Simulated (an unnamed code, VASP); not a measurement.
# LiSn2 in VASP and in the unnamed code

INCAR

```
ALGO     = Fast           # electronic algorithm
EDIFF    = 1E-6           # SCF threshold, eV
EDIFFG   = -0.04          # ionic threshold
ENCUT    = 600            # plane-wave cutoff, eV
GGA      = PE             # functional
IBRION   = 2              # ionic algorithm
ISIF     = 3              # what is computed and relaxed
ISMEAR   = 0              # smearing method
LASPH    = T              # aspherical terms in the spheres
LCHARG   = F              # write CHGCAR
LREAL    = F              # projectors in reciprocal space
LWAVE    = F              # write WAVECAR
NELM     = 80             # most SCF steps
NSW      = 90             # ionic steps
PREC     = Accurate       # precision mode
SIGMA    = 0.1            # smearing width, eV
```

File KPOINTS:

```
k-points
0
Gamma
  4 6 2
```

POSCAR

```
LiSn2
1.0
    4.9250735038      0.0000000000      0.0000000000
    0.0000000000      3.2290794572      0.0000000000
   -3.3841993486      0.0000000000      9.4001006734
Li Sn
2 4
Direct
    0.5000000000      0.9961088823      0.7500000000
    0.5000000000      0.0038911177      0.2500000000
    0.8234319955      0.4918426139      0.0879787036
    0.8234319955      0.5081573861      0.5879787036
    0.1765680045      0.5081573861      0.9120212964
    0.1765680045      0.4918426139      0.4120212964
```

Input for the unnamed code:

```yaml
crystal:
  lattice:
    - [4.9250735038, 0.0, 0.0]
    - [0.0, 3.2290794572, 0.0]
    - [-3.3841993486, 0.0, 9.4001006734]
  atoms:
    - { symbol: Li, position: [0.5, 0.9961088823, 0.75] }
    - { symbol: Li, position: [0.5, 0.0038911177, 0.25] }
    - { symbol: Sn, position: [0.8234319955, 0.4918426139, 0.0879787036] }
    - { symbol: Sn, position: [0.8234319955, 0.5081573861, 0.5879787036] }
    - { symbol: Sn, position: [0.1765680045, 0.5081573861, 0.9120212964] }
    - { symbol: Sn, position: [0.1765680045, 0.4918426139, 0.4120212964] }
basis:
  ecutwfc: 420
kpoints:
  mp_grid: { grid: [4, 6, 2] }
hamiltonian:
  xc: pbe
scf:
  occupations: { method: gaussian, width: 0.1 }
  lower_state_search: "off"
output:
  forces: true
  stress: true
  eigenvalues: true
relax:
  adjacent_minimum: "off"
  f_tol: 0.04
  max_steps: 70
  cell: { stress_tol: 0.4 }
```

Change from the starting cell: the structure that the rattled cell fell into.

Alike in both runs: task relaxation of cell and atoms; functional PBE; k mesh 4 × 6 × 2; occupations gaussian, width 0.1 eV; no spin polarisation.

|  | VASP | unnamed code |
| --- | --- | --- |
| version | VASP 6.6.1 | unnamed code |
| potentials or method | VASP PAW PBE potentials, release 64 (Li_sv, Sn_d), cutoff 600 eV | scalar-relativistic, plane waves, PAW |
| valence electrons in the cell | 62 | 62 |

VASP gave:

| Item | Value |
| --- | --- |
| gap on the k mesh at the Fermi level, each at its own relaxed structure (eV) | none |
| relaxed volume (Å³/atom) | 24.66 |
| relaxed length of the cell vector where the two differ most (Å) | 4.962 |

What did the unnamed code give for the same quantities?

gap on the k mesh at the Fermi level, each at its own relaxed structure (eV): none; relaxed volume (Å³/atom): 24.67; relaxed length of the cell vector where the two differ most (Å): 4.978.

A gap of «none» marks a metal or a gap that the smearing closes.

Noted on VASP's run: the cutoff is under 1.25 times that of the potentials, so the pressure is a little rough.

How long it took:

- unnamed code: 42 s of wall time on 1 thread of an Arm Neoverse V2, started by `dft run input.yaml --threads 1 --pin off --max-ram 3072MiB --backend cpu --events-out ev --progress --plain --runs-dir out`.

Each run was timed once on a host shared with other jobs, which can slow it. The unnamed code's time covers its whole relaxation, of 6 steps. The unnamed code was a development build. These times show the scale of the cost.
